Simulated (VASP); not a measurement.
Here is a VASP 6.6.1 calculation.

File INCAR:

```
ALGO = Normal
EDIFF = 1E-7
EDIFFG = -0.08
ENCUT = 600
GGA = PE
IBRION = 2
ISIF = 3
ISMEAR = 0
LASPH = T
LCHARG = F
LREAL = F
LWAVE = F
NELM = 100
NSW = 36
PREC = Accurate
SIGMA = 0.15
```

Contents of KPOINTS:

```
k-points
0
Gamma
  3 3 2
```

Contents of POSCAR:

```
Sn3Bi2O3
1.0
    4.7867301500      0.0000000000      0.0000000000
   -2.3933650700      4.1454299100      0.0000000000
    0.0000000000      0.0000000000      8.3865997600
Sn Bi O
3 2 3
Direct
    0.5000000000      0.0000000000      0.0000000000
    0.0000000000      0.5000000000      0.0000000000
    0.5000000000      0.5000000000      0.0000000000
    0.3333333300      0.6666666700      0.2212369600
    0.6666666700      0.3333333300      0.7787630400
    0.5000000000      0.0000000000      0.5000000000
    0.0000000000      0.5000000000      0.5000000000
    0.5000000000      0.5000000000      0.5000000000
```

Potentials or basis: VASP PAW PBE potentials, release 64 (Sn_d, Bi_d, O).

Command:

```sh
$ cat potpaw_PBE.64/Sn_d/POTCAR potpaw_PBE.64/Bi_d/POTCAR potpaw_PBE.64/O/POTCAR > POTCAR
$ mpirun -np 1 vasp_std > vasp.out
```

Task: Predict the space group after relaxing (to 0.1 Å).

Result: P-3m1 (No. 164).

Task: Predict the relaxed cell.

Result: a = 5.989 Å, b = 5.989 Å, c = 10.010 Å, α = 90.00°, β = 90.00°, γ = 120.00°.

Stress tensor (GPa, compression positive):
```
 0.09  0.00  0.00
 0.00  0.09  0.00
 0.00  0.00 -0.06
```

Caveat: the k points lie up to 0.40 Å⁻¹ apart in the final cell, too coarse for converged energies and pressures of a metal.

The PBE cell relaxation behind this (8 atoms in its input) took 36 min of wall time on one MPI rank of AMD EPYC 7R43 (Zen 3). The host was shared with other jobs, which can slow a run.
